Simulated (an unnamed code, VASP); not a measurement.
One calculation of Na3TeH, two programs

The input POSCAR:

```
Na3TeH
1.0
    4.7600275683      0.0000000000      0.0000000000
    0.0000000000      4.7600275683      0.0000000000
    0.0000000000      0.0000000000      4.7600275683
Na Te H
3 1 1
Direct
    0.5000000000      0.0000000000      0.0000000000
    0.0000000000      0.5000000000      0.0000000000
    0.0000000000      0.0000000000      0.5000000000
    0.5000000000      0.5000000000      0.5000000000
    0.0000000000      0.0000000000      0.0000000000
```

The input INCAR.step1:

```
PREC = Accurate
ENCUT = 520
ISMEAR = 0
SIGMA = 0.02
LREAL = F
LASPH = T
NELM = 60
NBANDS = 22
GGA = PE
ALGO = Normal
EDIFF = 1E-4
LWAVE = T
LCHARG = F
```

Contents of INCAR.step2:

```
PREC = Accurate
ENCUT = 520
EDIFF = 1E-7
ISMEAR = 0
SIGMA = 0.02
LREAL = F
LASPH = T
NELM = 60
ALGO = Normal
ISIF = 2
LWAVE = F
LCHARG = F
METAGGA = R2SCAN
LMIXTAU = T
NBANDS = 22
ISTART = 1
```

File KPOINTS:

```
regular mesh
0
Gamma
  6 6 6
```

Input for the unnamed code:

```yaml
crystal:
  lattice:
    - [4.7600275683, 0.0, 0.0]
    - [0.0, 4.7600275683, 0.0]
    - [0.0, 0.0, 4.7600275683]
  atoms:
    - { symbol: Na, position: [0.5, 0.0, 0.0] }
    - { symbol: Na, position: [0.0, 0.5, 0.0] }
    - { symbol: Na, position: [0.0, 0.0, 0.5] }
    - { symbol: Te, position: [0.5, 0.5, 0.5] }
    - { symbol: H, position: [0.0, 0.0, 0.0] }
basis:
  ecutwfc: 500
kpoints:
  mp_grid: { grid: [6, 6, 6] }
  band_path:
    path:
      - [[0.0, 0.0, 0.0], [0.0, 0.5, 0.0], [0.5, 0.5, 0.0], [0.0, 0.0, 0.0], [0.5, 0.5, 0.5], [0.0, 0.5, 0.0]]
      - [[0.5, 0.5, 0.5], [0.5, 0.5, 0.0]]
    npoints: 14
hamiltonian:
  xc: r2scan
scf:
  occupations: { method: gaussian, width: 0.02 }
  n_extra_bands: 12
output:
  forces: true
  stress: true
  eigenvalues: true
  populations: true
  dos: { projected: true, de: 0.02, nscf_kmesh: { grid: [9, 9, 9] } }
  bader: true
  write_density: true
  write_potential: true
  elf: true
  volumetric_format: npy
```

Alike in both runs: task single point; functional r2SCAN; k mesh 6 × 6 × 6; occupations gaussian, width 0.02 eV; no spin polarisation.

|  | VASP | unnamed code |
| --- | --- | --- |
| version | VASP 6.6.1 | unnamed code |
| potentials or method | VASP PAW PBE potentials, release 64 (Na_pv, Te, H) | scalar-relativistic, plane waves, PAW |
| plane-wave cutoff (eV) | 520 | 500 |
| valence electrons in the cell | 28 | 44 |

The unnamed code gave:

- gap on the k mesh at the Fermi level (eV): 3.30
- least direct gap on the mesh (eV): 3.48
- pressure (GPa): -0.6

Problem. Estimate VASP's values.

Solution. gap on the k mesh at the Fermi level (eV): 3.33; least direct gap on the mesh (eV): 3.50; pressure (GPa): -0.8.

VASP's potentials were made for PBE, not for r2SCAN. VASP's potentials hold 28 valence electrons a cell and the unnamed code's 44, so a difference there can come from the potentials and not from the codes.

Neither program's run includes spin-orbit coupling.

Time and hardware:

|  | unnamed code | VASP |
| --- | --- | --- |
| wall time | 73 s | not given |
| run on | 1 thread | 1 core |
| processor | Intel Xeon Platinum 8259CL (Skylake/Cascade Lake) | Intel Xeon 8259CL |
| launch command | `dft run input.yaml --threads 1 --pin off --max-ram 2048MiB --backend cpu --events-out ev --progress --plain --runs-dir out` | `mpirun -np 1 vasp_std > vasp.out` |

Each time is that of a single run on a shared host, so it is rough. A run may also have computed things that aren't shown. The unnamed code was a development build. These times show the scale of the cost.
